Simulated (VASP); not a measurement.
# Ta (P4/nmm) in VASP: single point with PBE+D3(BJ)

Aim: the single point of Ta with PBE+D3(BJ).

Program: VASP 6.6.1. These are calculated values, not measurements. Logs are shortened: lines on timing, memory, paths and dates and some standing lists are left out, and cuts for length are marked.

## Step 1: The cell of the first run

It takes space group P4/nmm (No. 129, tetragonal). The conventional cell has a = 3.573 Å, b = 3.573 Å, c = 9.632 Å, α = 90.00°, β = 90.00°, γ = 90.00°. Within 4.4 Å of Ta (site symmetry 4mm) lie 8 Ta at 3.33 to 3.57 Å.

## Step 2: Single point, PBE+D3(BJ)

Input file INCAR:

```
PREC = Accurate
ENCUT = 500
EDIFF = 1E-6
ISMEAR = 1
SIGMA = 0.1
LREAL = False
LASPH = True
NELM = 120
ALGO = Normal
ISIF = 2
LWAVE = False
LCHARG = True
GGA = PE
IVDW = 12
LELF = True
LVHAR = True
NBANDS = 18
GGA_COMPAT = False
```

Input file KPOINTS:

```
Automatic mesh
0
Gamma
  5 5 2
```

Input file POSCAR:

```
Ta
1.0
    3.5733270000      0.0000000000      0.0000000000
    0.0000000000      3.5733270000      0.0000000000
    0.0000000000      0.0000000000      9.6321380000
Ta
2
Direct
    0.5000000000      0.0000000000      0.1128490000
    0.0000000000      0.5000000000      0.8871510000
```

Potentials or basis: VASP PAW PBE potentials, release 64 (Ta_pv).

Command:

```console
$ cat potpaw_PBE.64/Ta_pv/POTCAR > POTCAR
$ mpirun -np 1 vasp_std > vasp.out
```

OUTCAR:

```text
PREC = Accurate
   ENCUT = 500
   EDIFF = 1E-6
   ISMEAR = 1
   LREAL = False
   LASPH = True
   NELM = 120
   ISIF = 2
   GGA = PE
   IVDW = 12
 IVDW          = 12

 ion  position               nearest neighbor table
   1  0.500  0.000  0.113-   2 3.33   2 3.33   2 3.33   2 3.33
   2  0.000  0.500  0.887-   1 3.33   1 3.33   1 3.33   1 3.33

  LATTYP: Found a simple tetragonal cell.
 ALAT       =     3.5733270000
 C/A-ratio  =     2.6955657851

  Lattice vectors:

 A1 = (   3.5733270000,   0.0000000000,   0.0000000000)
 A2 = (   0.0000000000,   3.5733270000,   0.0000000000)
 A3 = (   0.0000000000,   0.0000000000,   9.6321380000)

Analysis of symmetry for initial positions (statically):
=====================================================================
 Subroutine PRICEL returns:
 Original cell was already a primitive cell.

 Routine SETGRP: Setting up the symmetry group for a
 simple tetragonal supercell.

 Subroutine GETGRP returns: Found 16 space group operations
 (whereof  8 operations were pure point group operations)
 out of a pool of 16 trial point group operations.

The static configuration has the point symmetry D_2d.
 The point group associated with its full space group is D_4h.

Analysis of symmetry for dynamics (positions and initial velocities):
=====================================================================
 Subroutine PRICEL returns:
 Original cell was already a primitive cell.

 Routine SETGRP: Setting up the symmetry group for a
 simple tetragonal supercell.

 Subroutine GETGRP returns: Found 16 space group operations
 (whereof  8 operations were pure point group operations)
 out of a pool of 16 trial point group operations.

The dynamic configuration has the point symmetry D_2d.
 The point group associated with its full space group is D_4h.

 Subroutine INISYM returns: Found 16 space group operations
 (whereof  8 operations are pure point group operations),
 and found     1 'primitive' translations

----------------------------------------------------------------------------------------

                                     Primitive cell

  volume of cell :     122.9896

  direct lattice vectors                    reciprocal lattice vectors
     3.573327000  0.000000000  0.000000000     0.279851242  0.000000000  0.000000000
     0.000000000  3.573327000  0.000000000     0.000000000  0.279851242  0.000000000
     0.000000000  0.000000000  9.632138000     0.000000000  0.000000000  0.103819111

  length of vectors
     3.573327000  3.573327000  9.632138000     0.279851242  0.279851242  0.103819111

  position of ions in fractional coordinates (direct lattice)
     0.500000000  0.000000000  0.112849000
     0.000000000  0.500000000  0.887151000

  ion indices of the primitive-cell ions
   primitive index   ion index
                 1           1
                 2           2

----------------------------------------------------------------------------------------

 KPOINTS: Automatic mesh

Automatic generation of k-mesh.
 Grid dimensions read from file:
 generate k-points for:    5    5    2

 Generating k-lattice:

  Cartesian coordinates                     Fractional coordinates (reciprocal lattice)
     0.055970248  0.000000000  0.000000000     0.200000000  0.000000000  0.000000000
     0.000000000  0.055970248  0.000000000     0.000000000  0.200000000  0.000000000
     0.000000000  0.000000000  0.051909555     0.000000000  0.000000000  0.500000000

  Length of vectors
     0.055970248  0.055970248  0.051909555

  Shift w.r.t. Gamma in fractional coordinates (k-lattice)
     0.000000000  0.000000000  0.000000000

 Subroutine IBZKPT returns following result:
 ===========================================

 Found     12 irreducible k-points:

 Following reciprocal coordinates:
            Coordinates               Weight
  0.000000  0.000000  0.000000      1.000000
  0.200000  0.000000  0.000000      4.000000
  0.400000  0.000000  0.000000      4.000000
  0.200000  0.200000  0.000000      4.000000
  0.400000  0.200000  0.000000      8.000000
  0.400000  0.400000  0.000000      4.000000
  0.000000  0.000000  0.500000      1.000000
  0.200000  0.000000  0.500000      4.000000
  0.400000  0.000000  0.500000      4.000000
  0.200000  0.200000  0.500000      4.000000
  0.400000  0.200000  0.500000      8.000000
  0.400000  0.400000  0.500000      4.000000
   k-points           NKPTS =     12   k-points in BZ     NKDIM =     12   number of bands    NBANDS=     18
   number of dos      NEDOS =    301   number of ions     NIONS =      2
   total plane-waves  NPLWV =  54880
   dimension x,y,z NGX =    28 NGY =   28 NGZ =   70
   dimension x,y,z NGXF=    56 NGYF=   56 NGZF=  140
   ions per type =               2
   NGX,Y,Z   is equivalent  to a cutoff of  13.03, 13.03, 12.08 a.u.
   NGXF,Y,Z  is equivalent  to a cutoff of  26.05, 26.05, 24.16 a.u.
 SYSTEM =  unknown system
   PREC   = accura    normal or accurate (medium, high low for compatibility)
   ISTART =      0    job   : 0-new  1-cont  2-samecut
   ICHARG =      2    charge: 1-file 2-atom 10-const
   ISPIN  =      1    spin polarized calculation?
   LNONCOLLINEAR =      F non collinear calculations
   LSORBIT =      F    spin-orbit coupling
   LASPH  =      T    aspherical Exc in radial PAW
   ENCUT  =  500.0 eV  36.75 Ry    6.06 a.u.   6.51  6.51 17.56*2*pi/ulx,y,z
   NELM   =    120;   NELMIN=  2; NELMDL= -5     # of ELM steps
   EDIFF  = 0.1E-05   stopping-criterion for ELM
   LREAL  =      F    real-space projection
[... 7 lines left out ...]
   TEBEG  =    0.0;   TEEND  =   0.0 temperature during run
   PSTRESS=    0.0 pullay stress
   NELECT =      22.0000    total number of electrons
   NUPDOWN=      -1.0000    fix difference up-down
   EMIN   =  10.00;   EMAX   =-10.00  energy-range for DOS
   EFERMI =   0.00;   METHOD = LEGACY
   ISMEAR =     1;   SIGMA  =   0.10  broadening in eV -4-tet -1-fermi 0-gaus
   EFERMI_NEDOS =   21; number of points for ismear=-14 and -15
   IALGO  =     38    algorithm
   IMIX   =      4    mixing-type and parameters
     AMIX     =   0.40;   BMIX     =  1.00
     AMIX_MAG =   1.60;   BMIX_MAG =  1.00
  volume/ion in A,a.u.               =      61.49       414.99
  Fermi-wavevector in a.u.,A,eV,Ry     =   0.922415  1.743111 11.576507  0.850849
  Thomas-Fermi vector in A             =   2.047939
   LORBIT       =      0    0 simple, 1 ext, 2 COOP (PROOUT), +10 PAW based schemes
   GGA     = PE    functional components
   LHFCALC =     F    Hartree Fock is set to
   AEXX    =    0.0000 exact exchange contribution
   IVDW    =    12    specifies the selected vdW correction
   LEPSILON=     F    determine dielectric tensor
   LRPA    =     F    only Hartree local field effects (RPA)
 non-spin polarized calculation
 Methfessel and Paxton  Order N= 1 SIGMA  =   0.10
  energy-cutoff  :      500.00
  volume of cell :      122.99
 maximum number of plane-waves:      3148
 NGX is ok and might be reduce to    28
   NGX = 13   NGY = 13   NGZ = 35

 number of electron      22.0000004 magnetization

 Free energy of the ion-electron system (eV)
  ---------------------------------------------------
  ext. energy  EPLUGINS =         0.00000000
  ---------------------------------------------------
  free energy    TOTEN  =       -16.25649183 eV

  energy without entropy =      -16.25670319  energy(sigma->0) =      -16.25656228

 E-fermi :  -0.5220     XC(G=0):  -6.4273

 val. band max:       -0.5456213182   @ k =   0.2000   0.2000   0.5000
 cond. band min:      -0.5022777950   @ k =   0.2000   0.2000   0.5000
 fundamental gap:      0.0433435233
 Fermi energy:        -0.5220433596

 k-point     1 :       0.0000    0.0000    0.0000
  band No.  band energies     occupation
      1     -36.1909      2.00000
      2     -36.0864      2.00000
      3     -36.0864      2.00000
      4     -36.0786      2.00000
      5     -36.0198      2.00000
      6     -36.0198      2.00000
[... 10 lines left out ...]
     17       1.3558     -0.00000
     18       1.3558     -0.00000

 k-point     2 :       0.2000    0.0000    0.0000
  band No.  band energies     occupation
      1     -36.1866      2.00000
      2     -36.1311      2.00000
      3     -36.0781      2.00000
      4     -36.0609      2.00000
      5     -36.0427      2.00000
      6     -36.0242      2.00000
[... 10 lines left out ...]
     17       1.4725     -0.00000
     18       1.6485      0.00000

 k-point     3 :       0.4000    0.0000    0.0000
  band No.  band energies     occupation
      1     -36.1853      2.00000
      2     -36.1754      2.00000
      3     -36.0692      2.00000
      4     -36.0646      2.00000
      5     -36.0584      2.00000
      6     -36.0378      2.00000
[... 10 lines left out ...]
     17       1.3823     -0.00000
     18       1.6324      0.00000

 k-point     4 :       0.2000    0.2000    0.0000
  band No.  band energies     occupation
      1     -36.1810      2.00000
      2     -36.1268      2.00000
      3     -36.1140      2.00000
      4     -36.0574      2.00000
      5     -36.0483      2.00000
      6     -36.0375      2.00000
[... 123 lines left out ...]
      4     -36.0574      2.00000
      5     -36.0483      2.00000
      6     -36.0375      2.00000
[... 10 lines left out ...]
     17       1.3888     -0.00000
     18       1.4197     -0.00000

 k-point    11 :       0.4000    0.2000    0.5000
  band No.  band energies     occupation
      1     -36.1770      2.00000
      2     -36.1654      2.00000
      3     -36.1015      2.00000
      4     -36.0861      2.00000
      5     -36.0512      2.00000
      6     -36.0502      2.00000
[... 10 lines left out ...]
     17       1.7754      0.00000
     18       2.0719      0.00000

 k-point    12 :       0.4000    0.4000    0.5000
  band No.  band energies     occupation
      1     -36.1673      2.00000
      2     -36.1584      2.00000
      3     -36.1284      2.00000
      4     -36.1138      2.00000
      5     -36.0661      2.00000
      6     -36.0624      2.00000
[... 10 lines left out ...]
     17       1.8884      0.00000
     18       2.9142      0.00000

------------------------ aborting loop because EDIFF is reached ----------------------------------------

 Edisp (eV)   -0.40818

 E8    (eV) :    -0.2165

  FORCE on cell =-STRESS in cart. coord.  units (eV):
  Direction    XX          YY          ZZ          XY          YZ          ZX
  --------------------------------------------------------------------------------------
  -------------------------------------------------------------------------------------
  Total     -14.09849   -14.09849    -8.01910     0.00000    -0.00000     0.00000
  in kB    -183.66015  -183.66015  -104.46431     0.00000    -0.00000     0.00000
  external pressure =     -157.26 kB  Pullay stress =        0.00 kB

 VOLUME and BASIS-vectors are now :
 -----------------------------------------------------------------------------
  energy-cutoff  :      500.00
  volume of cell :      122.99
      direct lattice vectors                 reciprocal lattice vectors
     3.573327000  0.000000000  0.000000000     0.279851242  0.000000000  0.000000000
     0.000000000  3.573327000  0.000000000     0.000000000  0.279851242  0.000000000
     0.000000000  0.000000000  9.632138000     0.000000000  0.000000000  0.103819111

 POSITION                                       TOTAL-FORCE (eV/Angst)
 -----------------------------------------------------------------------------------
      1.78666      0.00000      1.08698        -0.000000      0.000000     -3.601613
      0.00000      1.78666      8.54516         0.000000      0.000000      3.601613
 -----------------------------------------------------------------------------------
    total drift:                                0.000000      0.000000     -0.000000

  FREE ENERGIE OF THE ION-ELECTRON SYSTEM (eV)
  ---------------------------------------------------
  free  energy   TOTEN  =       -16.6646724101 eV

  energy  without entropy=      -16.6648837721  energy(sigma->0) =      -16.66474286
```

Wall time 30 s (1 thread of Intel Xeon Platinum 8259CL at 2.50GHz (Skylake/Cascade Lake), shared host); peak memory 0.23 GiB.

Results:

```yaml
Free_energy: -16.6647 eV
Pressure: -15.7 GPa
Largest_force: 3.602 eV/Å
Band_gap_on_the_k_mesh: zero (bands 11 and 12 overlap by 0.13 eV)
Dispersion_energy_per_atom: -0.204 eV
```

Forces on the atoms (eV/Å):
```
Ta   0.000  0.000 -3.602
Ta   0.000  0.000  3.602
```

Stress tensor (GPa, compression positive):
```
-18.37   0.00   0.00
  0.00 -18.37   0.00
  0.00   0.00 -10.45
```

Caveat: the stress differs along the axes, from -18 to -10 GPa; spin-orbit coupling is left out, which moves the levels of the heavy elements; forces of over 1 eV/Å act on the atoms, so gaps and moduli don't describe the material at rest.

The gap in the log of VASP goes by the Fermi energy; the results here count the filled bands.